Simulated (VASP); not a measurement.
# NbTe in VASP: notebook

The runs below take NbTe through single point, with PBE, PBEsol.

Program: VASP 6.6.1. These are calculated values, not measurements. Logs are shortened: lines on timing, memory, paths and dates and some standing lists are left out, and cuts for length are marked.

## 1. The cell of the first run

The typed cell holds 2 atoms: a = 3.426 Å, b = 3.426 Å, c = 3.426 Å, α = 90.00°, β = 90.00°, γ = 90.00°.

## 2. Single point, PBE (atoms moved at random)

The input, INCAR:

```
SYSTEM = NbTe
PREC     = Accurate       ! precision mode
ENCUT    = 520            ! plane-wave cutoff, eV
EDIFF    = 1E-7           ! SCF threshold, eV
ISMEAR   = -1             ! smearing method
SIGMA    = 0.05           ! smearing width, eV
LREAL    = .False.        ! projectors in reciprocal space
LASPH    = .True.         ! aspherical terms in the spheres
NELM     = 60             ! most SCF steps
ALGO     = Normal         ! electronic algorithm
ISIF     = 2              ! what is computed and relaxed
LWAVE    = .False.        ! write WAVECAR
LCHARG   = .False.        ! write CHGCAR
GGA      = PE             ! functional
NBANDS   = 16             ! bands
```

The input, KPOINTS:

```
regular mesh
0
Gamma
  8 8 8
  0 0 0
```

The input, POSCAR:

```
NbTe
1.0
    3.4257000000      0.0000000000      0.0000000000
    0.0000000000      3.4257000000      0.0000000000
    0.0000000000      0.0000000000      3.4257000000
Nb Te
1 1
Direct
    0.4931030000      0.5000620000      0.4949070000
    0.0090090000     -0.0058380000      0.0082130000
```

Potentials or basis: VASP PAW PBE potentials, release 64 (Nb_sv, Te).

Launch:

```
cat potpaw_PBE.64/Nb_sv/POTCAR potpaw_PBE.64/Te/POTCAR > POTCAR
mpirun -np 1 vasp_std > vasp.out
```

OUTCAR:

```text
SYSTEM = NbTe
   PREC = Accurate
   ENCUT = 520
   EDIFF = 1E-7
   ISMEAR = -1
   LREAL = .False.
   LASPH = .True.
   NELM = 60
   ISIF = 2
   GGA = PE

 ion  position               nearest neighbor table
   1  0.493  0.500  0.495-   2 2.90   2 2.92   2 2.95   2 2.96   2 2.97   2 2.98   2 3.01   2 3.04

   2  0.009  0.994  0.008-   1 2.90   1 2.92   1 2.95   1 2.96   1 2.97   1 2.98   1 3.01   1 3.04

  LATTYP: Found a simple cubic cell.
 ALAT       =     3.4257000000

  Lattice vectors:

 A1 = (   3.4257000000,   0.0000000000,   0.0000000000)
 A2 = (   0.0000000000,   3.4257000000,   0.0000000000)
 A3 = (   0.0000000000,   0.0000000000,   3.4257000000)

Analysis of symmetry for initial positions (statically):
=====================================================================
 Subroutine PRICEL returns:
 Original cell was already a primitive cell.

 Routine SETGRP: Setting up the symmetry group for a
 simple cubic supercell.

 Subroutine GETGRP returns: Found  1 space group operations
 (whereof  1 operations were pure point group operations)
 out of a pool of 48 trial point group operations.

The static configuration has the point symmetry C_1 .

Analysis of symmetry for dynamics (positions and initial velocities):
=====================================================================
 Subroutine PRICEL returns:
 Original cell was already a primitive cell.

 Routine SETGRP: Setting up the symmetry group for a
 simple cubic supercell.

 Subroutine GETGRP returns: Found  1 space group operations
 (whereof  1 operations were pure point group operations)
 out of a pool of 48 trial point group operations.

The dynamic configuration has the point symmetry C_1 .

 Subroutine INISYM returns: Found  1 space group operations
 (whereof  1 operations are pure point group operations),
 and found     1 'primitive' translations

----------------------------------------------------------------------------------------

                                     Primitive cell

  volume of cell :      40.2020

  direct lattice vectors                    reciprocal lattice vectors
     3.425700000  0.000000000  0.000000000     0.291911142  0.000000000  0.000000000
     0.000000000  3.425700000  0.000000000     0.000000000  0.291911142  0.000000000
     0.000000000  0.000000000  3.425700000     0.000000000  0.000000000  0.291911142

  length of vectors
     3.425700000  3.425700000  3.425700000     0.291911142  0.291911142  0.291911142

  position of ions in fractional coordinates (direct lattice)
     0.493103000  0.500062000  0.494907000
     0.009009000  0.994162000  0.008213000

  ion indices of the primitive-cell ions
   primitive index   ion index
                 1           1
                 2           2

----------------------------------------------------------------------------------------

 KPOINTS: regular mesh

Automatic generation of k-mesh.
 Grid dimensions read from file:
 generate k-points for:    8    8    8

 Generating k-lattice:

  Cartesian coordinates                     Fractional coordinates (reciprocal lattice)
     0.036488893  0.000000000  0.000000000     0.125000000  0.000000000  0.000000000
     0.000000000  0.036488893  0.000000000     0.000000000  0.125000000  0.000000000
     0.000000000  0.000000000  0.036488893     0.000000000  0.000000000  0.125000000

  Length of vectors
     0.036488893  0.036488893  0.036488893

  Shift w.r.t. Gamma in fractional coordinates (k-lattice)
     0.000000000  0.000000000  0.000000000

 Subroutine IBZKPT returns following result:
 ===========================================

 Found    260 irreducible k-points:

 Following reciprocal coordinates:
            Coordinates               Weight
  0.000000  0.000000  0.000000      1.000000
  0.125000  0.000000  0.000000      2.000000
  0.000000  0.125000  0.000000      2.000000
  0.000000  0.000000  0.125000      2.000000
  0.250000  0.000000  0.000000      2.000000
  0.000000  0.250000  0.000000      2.000000
[... 16 lines left out ...]
 -0.125000  0.250000  0.000000      2.000000
 -0.250000  0.000000  0.125000      2.000000
 [... further k-points ...]
   k-points           NKPTS =    260   k-points in BZ     NKDIM =    260   number of bands    NBANDS=     16
   number of dos      NEDOS =    301   number of ions     NIONS =      2
   total plane-waves  NPLWV =  21952
   dimension x,y,z NGX =    28 NGY =   28 NGZ =   28
   dimension x,y,z NGXF=    56 NGYF=   56 NGZF=   56
   ions per type =               1   1
   NGX,Y,Z   is equivalent  to a cutoff of  13.59, 13.59, 13.59 a.u.
   NGXF,Y,Z  is equivalent  to a cutoff of  27.18, 27.18, 27.18 a.u.
 SYSTEM =  NbTe
   PREC   = accura    normal or accurate (medium, high low for compatibility)
   ISTART =      0    job   : 0-new  1-cont  2-samecut
   ICHARG =      2    charge: 1-file 2-atom 10-const
   ISPIN  =      1    spin polarized calculation?
   LNONCOLLINEAR =      F non collinear calculations
   LSORBIT =      F    spin-orbit coupling
   LASPH  =      T    aspherical Exc in radial PAW
   ENCUT  =  520.0 eV  38.22 Ry    6.18 a.u.   6.37  6.37  6.37*2*pi/ulx,y,z
   NELM   =     60;   NELMIN=  2; NELMDL= -5     # of ELM steps
   EDIFF  = 0.1E-06   stopping-criterion for ELM
   LREAL  =      F    real-space projection
   EDIFFG = 0.1E-05   stopping-criterion for IOM
   NSW    =      0    number of steps for IOM
   IBRION =     -1    ionic relax: 0-MD 1-quasi-New 2-CG
   NFREE  =      0    steps in history (QN), initial steepest desc. (CG)
   ISIF   =      2    stress and relaxation
   ISYM   =      2    0-nonsym 1-usesym 2-fastsym
   POTIM  = 0.5000    time-step for ionic-motion
   TEBEG  =    0.0;   TEEND  =   0.0 temperature during run
   PSTRESS=    0.0 pullay stress
   NELECT =      19.0000    total number of electrons
   NUPDOWN=      -1.0000    fix difference up-down
   EMIN   =  10.00;   EMAX   =-10.00  energy-range for DOS
   EFERMI =   0.00;   METHOD = LEGACY
   ISMEAR =    -1;   SIGMA  =   0.05  broadening in eV -4-tet -1-fermi 0-gaus
   EFERMI_NEDOS =   21; number of points for ismear=-14 and -15
   IALGO  =     38    algorithm
   IMIX   =      4    mixing-type and parameters
     AMIX     =   0.40;   BMIX     =  1.00
     AMIX_MAG =   1.60;   BMIX_MAG =  1.00
  volume/ion in A,a.u.               =      20.10       135.65
  Fermi-wavevector in a.u.,A,eV,Ry     =   1.275195  2.409770 22.124747  1.626123
  Thomas-Fermi vector in A             =   2.407921
   LORBIT       =      0    0 simple, 1 ext, 2 COOP (PROOUT), +10 PAW based schemes
   GGA     = PE    functional components
   LHFCALC =     F    Hartree Fock is set to
   AEXX    =    0.0000 exact exchange contribution
   IVDW    =     0    specifies the selected vdW correction
   LEPSILON=     F    determine dielectric tensor
   LRPA    =     F    only Hartree local field effects (RPA)
 non-spin polarized calculation
  energy-cutoff  :      520.00
  volume of cell :       40.20
 maximum number of plane-waves:      1108
 NGX is ok and might be reduce to    28
   NGX = 13   NGY = 13   NGZ = 13

 number of electron      19.0000000 magnetization

 Free energy of the ion-electron system (eV)
  ---------------------------------------------------
  ext. energy  EPLUGINS =         0.00000000
  ---------------------------------------------------
  free energy    TOTEN  =       -13.48610311 eV

  energy without entropy =      -13.46504894  energy(sigma->0) =      -13.47557602

 E-fermi :  12.0884     XC(G=0): -11.8071

 val. band max:       12.0749073920   @ k =   0.2500   0.0000   0.0000
 cond. band min:      12.1359582132   @ k =  -0.3750   0.2500   0.3750
 fundamental gap:      0.0610508212
 Fermi energy:        12.0883530888

 k-point     1 :       0.0000    0.0000    0.0000
  band No.  band energies     occupation
      1     -43.2067      2.00000
      2     -19.2204      2.00000
      3     -19.2195      2.00000
      4     -19.2183      2.00000
      5      -2.3069      2.00000
      6       9.3641      2.00000
[... 8 lines left out ...]
     15      20.2134      0.00000
     16      20.2304      0.00000

 k-point     2 :       0.1250    0.0000    0.0000
  band No.  band energies     occupation
      1     -43.2049      2.00000
      2     -19.2487      2.00000
      3     -19.2171      2.00000
      4     -19.2161      2.00000
      5      -2.1208      2.00000
      6       8.4344      2.00000
[... 8 lines left out ...]
     15      19.4352      0.00000
     16      20.7611      0.00000

 k-point     3 :       0.0000    0.1250    0.0000
  band No.  band energies     occupation
      1     -43.2049      2.00000
      2     -19.2499      2.00000
      3     -19.2167      2.00000
      4     -19.2152      2.00000
      5      -2.1207      2.00000
      6       8.4416      2.00000
[... 8 lines left out ...]
     15      19.4211      0.00000
     16      20.7797      0.00000

 k-point     4 :       0.0000    0.0000    0.1250
  band No.  band energies     occupation
      1     -43.2049      2.00000
      2     -19.2491      2.00000
      3     -19.2171      2.00000
      4     -19.2157      2.00000
      5      -2.1208      2.00000
      6       8.4369      2.00000
[... 8 lines left out ...]
     15      19.4303      0.00000
     16      20.7676      0.00000

 k-point     5 :       0.2500    0.0000    0.0000
  band No.  band energies     occupation
      1     -43.2005      2.00000
      2     -19.3197      2.00000
      3     -19.2096      2.00000
      4     -19.2087      2.00000
      5      -1.6058      2.00000
      6       6.5912      2.00000
[... 8 lines left out ...]
     15      18.0747      0.00000
     16      22.4640      0.00000

 k-point     6 :       0.0000    0.2500    0.0000
  band No.  band energies     occupation
      1     -43.2005      2.00000
      2     -19.3211      2.00000
      3     -19.2092      2.00000
      4     -19.2078      2.00000
      5      -1.6054      2.00000
      6       6.5932      2.00000
[... 8 lines left out ...]
     15      18.0651      0.00000
     16      22.4742      0.00000
[... 267 lines left out ...]
 k-point    21 :       0.0000    0.2500    0.1250
  band No.  band energies     occupation
      1     -43.1987      2.00000
      2     -19.3171      2.00000
      3     -19.2373      2.00000
      4     -19.2057      2.00000
      5      -1.4561      2.00000
      6       6.7109      2.00000
[... 8 lines left out ...]
     15      19.1363      0.00000
     16      21.1012      0.00000

 k-point    22 :       0.1250    0.0000    0.2500
  band No.  band energies     occupation
      1     -43.1987      2.00000
      2     -19.3162      2.00000
      3     -19.2369      2.00000
      4     -19.2069      2.00000
      5      -1.4560      2.00000
      6       6.7097      2.00000
[... 8 lines left out ...]
     15      19.1079      0.00000
     16      21.1156      0.00000

 k-point    23 :      -0.1250    0.2500    0.0000
  band No.  band energies     occupation
      1     -43.1987      2.00000
      2     -19.3171      2.00000
      3     -19.2369      2.00000
      4     -19.2061      2.00000
      5      -1.4559      2.00000
      6       6.7107      2.00000
[... 8 lines left out ...]
     15      19.1185      0.00000
     16      21.1174      0.00000

 k-point    24 :      -0.2500    0.0000    0.1250
  band No.  band energies     occupation
      1     -43.1987      2.00000
      2     -19.3157      2.00000
      3     -19.2374      2.00000
      4     -19.2069      2.00000
      5      -1.4565      2.00000
      6       6.7098      2.00000
[... 8 lines left out ...]
     15      19.1425      0.00000
     16      21.0841      0.00000

 [... further k-points ...]

------------------------ aborting loop because EDIFF is reached ----------------------------------------

  FORCE on cell =-STRESS in cart. coord.  units (eV):
  Direction    XX          YY          ZZ          XY          YZ          ZX
  --------------------------------------------------------------------------------------
  -------------------------------------------------------------------------------------
  Total        0.0172128      0.0179794      0.0175187     -0.0410894     -0.0344217      0.0923943
  in kB        0.6859833      0.7165353      0.6981766     -1.6375416     -1.3718130      3.6822051
  external PRESSURE =       0.7002317 kB  Pullay stress =       0.0000000 kB

 VOLUME and BASIS-vectors are now :
 -----------------------------------------------------------------------------
  energy-cutoff  :      520.00
  volume of cell :       40.20
      direct lattice vectors                 reciprocal lattice vectors
     3.425700000  0.000000000  0.000000000     0.291911142  0.000000000  0.000000000
     0.000000000  3.425700000  0.000000000     0.000000000  0.291911142  0.000000000
     0.000000000  0.000000000  3.425700000     0.000000000  0.000000000  0.291911142

 POSITION                                       TOTAL-FORCE (eV/Angst)
 -----------------------------------------------------------------------------------
      1.68922      1.71306      1.69540         0.207429     -0.077000      0.173545
      0.03086      3.40570      0.02814        -0.207429      0.077000     -0.173545
 -----------------------------------------------------------------------------------
    total drift:                               -0.000104      0.000037     -0.000078

  FREE ENERGIE OF THE ION-ELECTRON SYSTEM (eV)
  ---------------------------------------------------
  free  energy   TOTEN  =       -13.4861031076 eV

  energy  without entropy=      -13.4650489399  energy(sigma->0) =      -13.47557602
```

Run time: 65 s. Hardware: 1 thread of Intel Xeon 6975P-C (Granite Rapids), shared host; peak memory 0.29 GiB.

Results:

| Quantity | Value |
| --- | --- |
| Free energy | -13.4861 eV |
| Pressure | 0.1 GPa |
| Largest force | 0.281 eV/Å |
| Band gap on the k mesh | zero (an odd number of electrons rules out a gap without spin polarisation) |

Forces in eV/Å, atoms in the order of the input:
```
Nb   0.207 -0.077  0.174
Te  -0.207  0.077 -0.174
```

Stress tensor (GPa, compression positive):
```
 0.07 -0.16  0.37
-0.16  0.07 -0.14
 0.37 -0.14  0.07
```

Caveat: the cell differs from its parent crystal (atoms moved at random); spin-orbit coupling is left out, which moves the levels of the heavy elements.

## 3. Single point, PBEsol, non-collinear spin, zero start, spin-orbit coupling

The input, INCAR:

```
PREC = Accurate
ENCUT = 520
EDIFF = 1E-7
ISMEAR = -1
SIGMA = 0.05
LREAL = F
LASPH = T
NELM = 150
ALGO = Normal
ISIF = 2
LWAVE = F
LCHARG = T
LNONCOLLINEAR = T
MAGMOM = 0 0 0 0 0 0
LORBIT = 11
LSORBIT = T
GGA_COMPAT = F
LORBMOM = T
LMAXMIX = 4
GGA = PS
LVHAR = T
NBANDS = 31
```

The input, KPOINTS:

```
regular mesh
0
Gamma
  8 8 8
```

The input, POSCAR:

```
NbTe
1.0
    3.4257000000      0.0000000000      0.0000000000
    0.0000000000      3.4257000000      0.0000000000
    0.0000000000      0.0000000000      3.4257000000
Nb Te
1 1
Direct
    0.5000000000      0.5000000000      0.5000000000
    0.0000000000      0.0000000000      0.0000000000
```

Potentials or basis: VASP PAW PBE potentials, release 64 (Nb_sv, Te).

Launch:

```
cat potpaw_PBE.64/Nb_sv/POTCAR potpaw_PBE.64/Te/POTCAR > POTCAR
mpirun -np 1 vasp_ncl > vasp.out
```

Wall time 2.1 min (1 thread of Intel Xeon 6975P-C (Granite Rapids), shared host); peak memory 0.27 GiB.

The run converged. Its results:

```
Free energy                                           : -14.9654 eV
Pressure                                              : -5.1 GPa
Net moment                                            : 0.00 μB per cell
Valence electrons inside the program's atomic spheres : Nb 10.62; Te 3.44
```

Moments on the atoms (μB; x, y, z):
```
Nb  0.00 0.00 0.00
Te  0.00 0.00 0.00
```

Caveat: the cell stands under tension; the PAW data sets were made with another functional, which shifts forces and pressure a little.
